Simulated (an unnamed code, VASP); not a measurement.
**Pt: VASP beside the unnamed code**

INCAR

```
SYSTEM = Pt
ALGO     = Normal         ! electronic algorithm
EDIFF    = 1E-6           ! SCF threshold, eV
ENCUT    = 520            ! plane-wave cutoff, eV
GGA      = CA             ! functional
ISIF     = 2              ! what is computed and relaxed
ISMEAR   = -1             ! smearing method
LASPH    = .True.         ! aspherical terms in the spheres
LCHARG   = .False.        ! write CHGCAR
LREAL    = .False.        ! projectors in reciprocal space
LWAVE    = .False.        ! write WAVECAR
NBANDS   = 17             ! bands
NELM     = 60             ! most SCF steps
PREC     = Accurate       ! precision mode
SIGMA    = 0.1            ! smearing width, eV
```

File KPOINTS:

```
k-points
0
Gamma
  11 11 11
  0 0 0
```

Contents of POSCAR:

```
Pt
1.0
    0.0000000000      2.7472012883      2.7472012883
    2.7472012883      0.0000000000      2.7472012883
    2.7472012883      2.7472012883      0.0000000000
Pt
2
Direct
    0.1250000000      0.1250000000      0.1250000000
    0.8750000000      0.8750000000      0.8750000000
```

Input for the unnamed code:

```yaml
crystal:
  lattice:
    - [0.0, 2.7472012883, 2.7472012883]
    - [2.7472012883, 0.0, 2.7472012883]
    - [2.7472012883, 2.7472012883, 0.0]
  atoms:
    - { symbol: Pt, position: [0.125, 0.125, 0.125] }
    - { symbol: Pt, position: [0.875, 0.875, 0.875] }
hamiltonian:
  xc: lda
  pseudopotentials:
    kind: paw
    paw:
      Pt: "pseudopotentials/Pt.paw"
basis:
  ecutwfc: 420
  fft_grid_basis: typed
kpoints:
  mp_grid: { grid: [11, 11, 11], shift: [0, 0, 0] }
magnetization:
  spin_polarized: false
scf:
  occupations: { method: fermi_dirac, width: 0.1 }
  lower_state_search: "off"
output:
  stress: true
  write_density: true
  write_potential: true
  elf: true
  volumetric_format: npy
```

Alike in both runs: task single point; functional LDA; k mesh 11 × 11 × 11; occupations fermi-dirac, width 0.1 eV; no spin polarisation.

|  | VASP | unnamed code |
| --- | --- | --- |
| version | VASP 6.6.1 | unnamed code |
| potentials or method | VASP PAW LDA potentials, release 64 (Pt), cutoff 520 eV | plane waves (420 eV) with PAW, scalar-relativistic |
| valence electrons in the cell | 20 | 36 |

```csv
,VASP,unnamed code,unnamed code less VASP
pressure (GPa),14.9,15.1,+0.21
```

LDA's correlation is that of Perdew and Zunger in VASP and of Perdew and Wang (1992) in the unnamed code. VASP's potentials hold 20 valence electrons a cell and the unnamed code's 36, so a difference there can come from the potentials and not from the codes.

Spin-orbit coupling is off throughout.
